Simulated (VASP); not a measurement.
# ZnF2 (P4_2/mnm) in VASP: relaxation of cell and atoms with r2SCAN

Aim: the relaxation of cell and atoms of ZnF2 with r2SCAN.

Everything below comes from runs of VASP 6.6.1. Logs are shortened: lines on timing, memory, paths and dates and some standing lists are left out, and cuts for length are marked.

## Step 1: The cell of the first run

Symmetry: P4_2/mnm, No. 136, tetragonal system. The conventional cell has a = 4.705 Å, b = 4.705 Å, c = 3.134 Å, α = 90.00°, β = 90.00°, γ = 90.00°. Within 2.7 Å of Zn (site symmetry mmm) lie 6 F at 2.01 to 2.05 Å. F (site symmetry m2m) has 3 Zn at 2.01 to 2.05 Å and 1 F at 2.63 Å within 2.7 Å.

## Step 2: Relaxation of cell and atoms, r2SCAN

Contents of POSCAR:

```
ZnF2
1.0
    4.7048000000      0.0000000000      0.0000000000
    0.0000000000      4.7048000000      0.0000000000
    0.0000000000      0.0000000000      3.1338000000
Zn F
2 4
Direct
    0.0000000000      0.0000000000      0.0000000000
    0.5000000000      0.5000000000      0.5000000000
    0.3024000000      0.3024000000      0.0000000000
    0.1976000000      0.8024000000      0.5000000000
    0.6976000000      0.6976000000      0.0000000000
    0.8024000000      0.1976000000      0.5000000000
```

Contents of INCAR.step1:

```
SYSTEM = ZnF2
PREC = Accurate
ENCUT = 660
ISMEAR = -1
SIGMA = 0.1
LREAL = .False.
LASPH = .True.
NELM = 120
GGA = PE
ALGO = Normal
EDIFF = 1E-5
LWAVE = .True.
LCHARG = .False.
GGA_COMPAT = .False.
IBRION = 2
ISIF = 3
EDIFFG = -0.005
NELMIN = 4
NSW = 100
```

Contents of INCAR.step2:

```
SYSTEM = ZnF2
PREC = Accurate
ENCUT = 660
EDIFF = 1E-7
ISMEAR = -1
SIGMA = 0.1
LREAL = .False.
LASPH = .True.
NELM = 120
ALGO = Normal
ISIF = 3
LWAVE = .False.
LCHARG = .False.
METAGGA = R2SCAN
LMIXTAU = .True.
IBRION = 2
NSW = 100
EDIFFG = -0.002
ISTART = 1
GGA_COMPAT = .False.
NELMIN = 4
```

Contents of KPOINTS:

```
Automatic mesh
0
Gamma
  6 6 8
  0 0 0
```

Potentials or basis: VASP PAW PBE potentials, release 64 (Zn, F).

Started as:

```
cat potpaw_PBE.64/Zn/POTCAR potpaw_PBE.64/F/POTCAR > POTCAR
cp INCAR.step1 INCAR
mpirun -np 1 vasp_std > vasp.out
cp INCAR.step2 INCAR
mpirun -np 1 vasp_std > vasp.out
```

OUTCAR:

```text
SYSTEM = ZnF2
   PREC = Accurate
   ENCUT = 660
   EDIFF = 1E-7
   ISMEAR = -1
   LREAL = .False.
   LASPH = .True.
   NELM = 120
   ISIF = 3
   METAGGA = R2SCAN
   IBRION = 2
   NSW = 100
   EDIFFG = -0.002
   ISTART = 1
   NELMIN = 4

 ion  position               nearest neighbor table
   1  0.000  0.000  0.000-   3 2.01   5 2.01   4 2.05   6 2.05   4 2.05   6 2.05
   2  0.500  0.500  0.500-   4 2.01   6 2.01   5 2.05   3 2.05   3 2.05   5 2.05
   3  0.302  0.302  0.000-   1 2.01   2 2.05   2 2.05
   4  0.198  0.802  0.500-   2 2.01   1 2.05   1 2.05
   5  0.698  0.698  0.000-   1 2.01   2 2.05   2 2.05
   6  0.802  0.198  0.500-   2 2.01   1 2.05   1 2.05

  LATTYP: Found a simple tetragonal cell.
 ALAT       =     4.7048000000
 C/A-ratio  =     0.6660856997

  Lattice vectors:

 A1 = (   4.7048000000,   0.0000000000,   0.0000000000)
 A2 = (   0.0000000000,   4.7048000000,   0.0000000000)
 A3 = (   0.0000000000,   0.0000000000,   3.1338000000)

Analysis of symmetry for initial positions (statically):
=====================================================================
 Subroutine PRICEL returns:
 Original cell was already a primitive cell.

 Routine SETGRP: Setting up the symmetry group for a
 simple tetragonal supercell.

 Subroutine GETGRP returns: Found 16 space group operations
 (whereof  8 operations were pure point group operations)
 out of a pool of 16 trial point group operations.

The static configuration has the point symmetry D_2h.
 The point group associated with its full space group is D_4h.

Analysis of symmetry for dynamics (positions and initial velocities):
=====================================================================
 Subroutine PRICEL returns:
 Original cell was already a primitive cell.

 Routine SETGRP: Setting up the symmetry group for a
 simple tetragonal supercell.

 Subroutine GETGRP returns: Found 16 space group operations
 (whereof  8 operations were pure point group operations)
 out of a pool of 16 trial point group operations.

The dynamic configuration has the point symmetry D_2h.
 The point group associated with its full space group is D_4h.

 Subroutine INISYM returns: Found 16 space group operations
 (whereof  8 operations are pure point group operations),
 and found     1 'primitive' translations

----------------------------------------------------------------------------------------

                                     Primitive cell

  volume of cell :      69.3671

  direct lattice vectors                    reciprocal lattice vectors
     4.704800000  0.000000000  0.000000000     0.212548886  0.000000000  0.000000000
     0.000000000  4.704800000  0.000000000     0.000000000  0.212548886  0.000000000
     0.000000000  0.000000000  3.133800000     0.000000000  0.000000000  0.319101410

  length of vectors
     4.704800000  4.704800000  3.133800000     0.212548886  0.212548886  0.319101410

  position of ions in fractional coordinates (direct lattice)
     0.000000000  0.000000000  0.000000000
     0.500000000  0.500000000  0.500000000
     0.302400000  0.302400000  0.000000000
     0.197600000  0.802400000  0.500000000
     0.697600000  0.697600000  0.000000000
     0.802400000  0.197600000  0.500000000

  ion indices of the primitive-cell ions
   primitive index   ion index
                 1           1
                 2           2
                 3           3
                 4           4
                 5           5
                 6           6

----------------------------------------------------------------------------------------

 KPOINTS: Automatic mesh

Automatic generation of k-mesh.
 Grid dimensions read from file:
 generate k-points for:    6    6    8

 Generating k-lattice:

  Cartesian coordinates                     Fractional coordinates (reciprocal lattice)
     0.035424814  0.000000000  0.000000000     0.166666667  0.000000000  0.000000000
     0.000000000  0.035424814  0.000000000     0.000000000  0.166666667  0.000000000
     0.000000000  0.000000000  0.039887676     0.000000000  0.000000000  0.125000000

  Length of vectors
     0.035424814  0.035424814  0.039887676

  Shift w.r.t. Gamma in fractional coordinates (k-lattice)
     0.000000000  0.000000000  0.000000000

 Subroutine IBZKPT returns following result:
 ===========================================

 Found     50 irreducible k-points:

 Following reciprocal coordinates:
            Coordinates               Weight
  0.000000  0.000000  0.000000      1.000000
  0.166667  0.000000  0.000000      4.000000
  0.333333  0.000000  0.000000      4.000000
  0.500000  0.000000  0.000000      2.000000
  0.166667  0.166667  0.000000      4.000000
  0.333333  0.166667  0.000000      8.000000
[... 16 lines left out ...]
  0.333333  0.000000  0.250000      8.000000
  0.500000  0.000000  0.250000      4.000000
 [... further k-points ...]
   k-points           NKPTS =     50   k-points in BZ     NKDIM =     50   number of bands    NBANDS=     31
   number of dos      NEDOS =    301   number of ions     NIONS =      6
   total plane-waves  NPLWV =  44800
   dimension x,y,z NGX =    40 NGY =   40 NGZ =   28
   dimension x,y,z NGXF=    80 NGYF=   80 NGZF=   56
   ions per type =               2   4
   NGX,Y,Z   is equivalent  to a cutoff of  14.13, 14.13, 14.85 a.u.
   NGXF,Y,Z  is equivalent  to a cutoff of  28.27, 28.27, 29.71 a.u.
 SYSTEM =  ZnF2
   PREC   = accura    normal or accurate (medium, high low for compatibility)
   ISTART =      1    job   : 0-new  1-cont  2-samecut
   ICHARG =      0    charge: 1-file 2-atom 10-const
   ISPIN  =      1    spin polarized calculation?
   LNONCOLLINEAR =      F non collinear calculations
   LSORBIT =      F    spin-orbit coupling
   LASPH  =      T    aspherical Exc in radial PAW
   ENCUT  =  660.0 eV  48.51 Ry    6.96 a.u.   9.86  9.86  6.56*2*pi/ulx,y,z
   NELM   =    120;   NELMIN=  4; NELMDL=  0     # of ELM steps
   EDIFF  = 0.1E-06   stopping-criterion for ELM
   LREAL  =      F    real-space projection
   EDIFFG = -.2E-02   stopping-criterion for IOM
   NSW    =    100    number of steps for IOM
   IBRION =      2    ionic relax: 0-MD 1-quasi-New 2-CG
   NFREE  =      1    steps in history (QN), initial steepest desc. (CG)
   ISIF   =      3    stress and relaxation
   ISYM   =      2    0-nonsym 1-usesym 2-fastsym
   POTIM  = 0.5000    time-step for ionic-motion
   TEBEG  =    0.0;   TEEND  =   0.0 temperature during run
   PSTRESS=    0.0 pullay stress
   NELECT =      52.0000    total number of electrons
   NUPDOWN=      -1.0000    fix difference up-down
   EMIN   =  10.00;   EMAX   =-10.00  energy-range for DOS
   EFERMI =   0.00;   METHOD = LEGACY
   ISMEAR =    -1;   SIGMA  =   0.10  broadening in eV -4-tet -1-fermi 0-gaus
   EFERMI_NEDOS =   21; number of points for ismear=-14 and -15
   IALGO  =     38    algorithm
   IMIX   =      4    mixing-type and parameters
     AMIX     =   0.40;   BMIX     =  1.00
     AMIX_MAG =   1.60;   BMIX_MAG =  1.00
  volume/ion in A,a.u.               =      11.56        78.02
  Fermi-wavevector in a.u.,A,eV,Ry     =   1.487161  2.810327 30.091308  2.211649
  Thomas-Fermi vector in A             =   2.600357
   LORBIT       =      0    0 simple, 1 ext, 2 COOP (PROOUT), +10 PAW based schemes
   METAGGA = R2SCAN    functional components
   LHFCALC =     F    Hartree Fock is set to
   AEXX    =    0.0000 exact exchange contribution
   IVDW    =     0    specifies the selected vdW correction
   LEPSILON=     F    determine dielectric tensor
   LRPA    =     F    only Hartree local field effects (RPA)
 conjugate gradient relaxation of ions
 non-spin polarized calculation
  energy-cutoff  :      660.00
  volume of cell :       69.37
 maximum number of plane-waves:      2708
 NGX is ok and might be reduce to    40

--------------------------------------- Ionic step        1  -------------------------------------------

 number of electron      52.0000018 magnetization

 Free energy of the ion-electron system (eV)
  ---------------------------------------------------
  ext. energy  EPLUGINS =         0.00000000
  ---------------------------------------------------
  free energy    TOTEN  =       -45.68756820 eV

  energy without entropy =      -45.68756820  energy(sigma->0) =      -45.68756820

------------------------ aborting loop because EDIFF is reached ----------------------------------------

  FORCE on cell =-STRESS in cart. coord.  units (eV):
  Direction    XX          YY          ZZ          XY          YZ          ZX
  --------------------------------------------------------------------------------------
  -------------------------------------------------------------------------------------
  Total       -0.0313586     -0.0313586     -0.0791256     -0.0000000      0.0000000      0.0000000
  in kB       -0.7242926     -0.7242926     -1.8275696     -0.0000000      0.0000000      0.0000000
  external PRESSURE =      -1.0920516 kB  Pullay stress =       0.0000000 kB
[... 225 lines left out ...]
  energy  without entropy=      -45.6879507874  energy(sigma->0) =      -45.68795079

--------------------------------------- Ionic step        7  -------------------------------------------

 number of electron      52.0000011 magnetization

 Free energy of the ion-electron system (eV)
  ---------------------------------------------------
  ext. energy  EPLUGINS =         0.00000000
  ---------------------------------------------------
  free energy    TOTEN  =       -45.68794036 eV

  energy without entropy =      -45.68794036  energy(sigma->0) =      -45.68794036

 E-fermi :   0.6766     XC(G=0): -10.9555

 val. band max:       -1.6350726626   @ k =   0.0000   0.0000   0.0000
 cond. band min:       2.5725196615   @ k =   0.0000   0.0000   0.0000
 fundamental gap:      4.2075923241
 Fermi energy:         0.6765689592

 k-point     1 :       0.0000    0.0000    0.0000
  band No.  band energies     occupation
      1     -24.7534      2.00000
      2     -24.0164      2.00000
      3     -24.0164      2.00000
      4     -23.9768      2.00000
      5      -7.9129      2.00000
      6      -7.0819      2.00000
[... 805 lines left out ...]
     30      10.5712      0.00000
     31      12.1607      0.00000

 [... further k-points ...]
[... 5 lines left out ...]
  --------------------------------------------------------------------------------------
  -------------------------------------------------------------------------------------
  Total       -0.0057207     -0.0057207      0.0063964     -0.0000000      0.0000000      0.0000000
  in kB       -0.1321708     -0.1321708      0.1477824     -0.0000000      0.0000000      0.0000000
  external PRESSURE =      -0.0388530 kB  Pullay stress =       0.0000000 kB
[... 21 lines left out ...]
  FREE ENERGIE OF THE ION-ELECTRON SYSTEM (eV)
  ---------------------------------------------------
  free  energy   TOTEN  =       -45.6879403633 eV

  energy  without entropy=      -45.6879403632  energy(sigma->0) =      -45.68794036

 reached required accuracy - stopping structural energy minimisation
```

Run time: 33 min. Hardware: 1 thread of AMD EPYC 9R45 (Zen 5), shared host; peak memory 0.27 GiB.

Results:

```
Free energy                           : -45.6879 eV
Relaxed volume                        : 11.56 Å³/atom
Relaxed cell                          : a = 4.705 Å, b = 4.705 Å, c = 3.132 Å, α = 90.00°, β = 90.00°, γ = 90.00°
Space group after relaxing (to 0.1 Å) : P4_2/mnm (No. 136)
Energy gained by relaxing             : 0.1 meV/atom
Ionic steps                           : 7
Pressure after relaxing               : 0.0 GPa
Band gap on the k mesh                : 4.21 eV
```

The path:
| step | energy change (eV) | largest force (eV/Å) | pressure (GPa) | volume (Å³) |
| --- | --- | --- | --- | --- |
| 1 | 0.0000 | 0.0370 | -0.11 | 69.37 |
| 2 | -0.0003 | 0.0198 | 0.06 | 69.29 |
| 3 | -0.0003 | 0.0178 | 0.09 | 69.28 |
| 4 | -0.0004 | 0.0130 | 0.13 | 69.26 |
| 5 | -0.0004 | 0.0116 | 0.15 | 69.25 |
| 6 | -0.0004 | 0.0017 | 0.01 | 69.33 |
| 7 | -0.0004 | 0.0004 | 0.00 | 69.35 |

Final structure:
```
Zn F
1.0
     4.70524    0.00000    0.00000
     0.00000    4.70524    0.00000
     0.00000    0.00000    3.13227
Zn F
2 4
Cartesian
  0.0000 0.0000 0.0000
  2.3526 2.3526 1.5661
  1.4258 1.4258 0.0000
  0.9268 3.7784 1.5661
  3.2794 3.2794 0.0000
  3.7784 0.9268 1.5661
```

Caveat: the PAW data sets were made with another functional, which shifts forces and pressure a little.
